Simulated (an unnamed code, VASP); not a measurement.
Si in VASP and in the unnamed code

```
Si
1.0
     5.46952    0.00000    0.00000
     0.00000    2.73476   -2.73476
     1.36738    8.20428    8.20428
Si
12
Direct
  0.43750 0.00000 0.24998
  0.89584 0.50000 0.41665
  0.35417 0.00000 0.58332
  0.81250 0.50000 0.74998
  0.27084 0.00000 0.91665
  0.97917 0.50000 0.08332
  0.64584 0.00000 0.41665
  0.10417 0.50000 0.58332
  0.56250 0.00000 0.74998
  0.02084 0.50000 0.91665
  0.72917 0.00000 0.08332
  0.18750 0.50000 0.24998
```

Alike in both runs: task single point; functional PBE; k mesh 5 × 7 × 3; occupations gaussian, width 0.05 eV; no spin polarisation.

|  | VASP | unnamed code |
| --- | --- | --- |
| version | VASP 6.6.1 | unnamed code |
| potentials or method | VASP PAW PBE potentials, release 64 (Si) | scalar-relativistic, plane waves, PAW |
| plane-wave cutoff (eV) | 520 | 420 |
| valence electrons in the cell | 48 | 48 |

|  | VASP | unnamed code | unnamed code less VASP |
| --- | --- | --- | --- |
| gap on the k mesh at the Fermi level (eV) | none | none | - |
| pressure (GPa) | 3.2 | 3.3 | +0.09 |
| traceless stress, the component that is largest in VASP (GPa) | 4.18 | 4.23 | +0.047 |
| rms of the force components (eV/Å) | 1.896 | 1.912 | +0.0157 |

Atom by atom the forces differ by 0.016 eV/Å (rms over components). A gap of «none» marks a metal or a gap that the smearing closes.

Cost of the runs:

|  | VASP | unnamed code |
| --- | --- | --- |
| wall time | not given | 21 s |
| run on | 1 core | 2 threads |
| processor | Intel Xeon Platinum 8488C (Sapphire Rapids) | Arm Neoverse N1 |
| launch command | `mpirun -np 1 vasp_std > vasp.out` | `dft run input.yaml --threads 2 --pin off --max-ram 4096MiB --backend cpu --events-out ev --progress --plain --runs-dir out` |

Each run was timed once on a host shared with other jobs, which can slow it. A time includes anything else that the run computed. The unnamed code was a development build.
